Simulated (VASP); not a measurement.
Input of a VASP 6.6.1 run:

INCAR

```
SYSTEM = BAsI6
  PREC = Accurate
  ENCUT = 520
  EDIFF = 1E-6
  ISMEAR = -1
  SIGMA = 0.03
  LREAL = .FALSE.
  LASPH = .TRUE.
  NELM = 100
  ALGO = Normal
  ISIF = 2
  LWAVE = .FALSE.
  LCHARG = .FALSE.
  GGA = PS
  NBANDS = 35
```

KPOINTS

```
regular mesh
0
G
  4 4 4
  0 0 0
```

POSCAR

```
BAsI6
1.0
    3.4197448400      1.9743906039      6.1198528631
   -3.4197448400      1.9743906039      6.1198528631
    0.0000000000     -3.9487812079      6.1198528631
B As I
1 1 6
Direct
    0.5000000000      0.5000000000      0.5000000000
    0.0000000000      0.0000000000      0.0000000000
    0.5789535444      0.8846479590      0.2733117191
    0.8846479590      0.2733117191      0.5789535444
    0.7266882809      0.4210464556      0.1153520410
    0.1153520410      0.7266882809      0.4210464556
    0.4210464556      0.1153520410      0.7266882809
    0.2733117191      0.5789535444      0.8846479590
```

Potentials or basis: VASP PAW PBE potentials, release 64 (B, As, I).

Command:

```sh
$ cat potpaw_PBE.64/B/POTCAR potpaw_PBE.64/As/POTCAR potpaw_PBE.64/I/POTCAR > POTCAR
$ mpirun -np 1 vasp_std > vasp.out
```

**Question.** What does it give for the band gap on the k mesh?

**Answer.** 0.24 eV (least direct gap 0.68 eV).

**Question.** Predict the pressure.

**Answer.** 0.0 GPa.

**Question.** Estimate the largest force.

**Answer.** 0.010 eV/Å.

Forces in eV/Å, atoms in the order of the input:
```
B    0.000  0.000  0.000
As   0.000  0.000  0.000
I   -0.003  0.002 -0.009
I    0.003  0.002 -0.009
I    0.000  0.004  0.009
I   -0.003 -0.002  0.009
I    0.003 -0.002  0.009
I    0.000 -0.004 -0.009
```

Caveat: semilocal functionals underestimate gaps, and a narrow one can read as zero; the PAW data sets were made with another functional, which shifts forces and pressure a little; spin-orbit coupling is left out, which moves the levels of the heavy elements. A k mesh can miss the band edges.

The PBEsol single point behind this (8 atoms in its input) took 85 s (wall time) on one MPI rank of AMD EPYC 9R45 (Zen 5). The host was shared, so the time is rough.
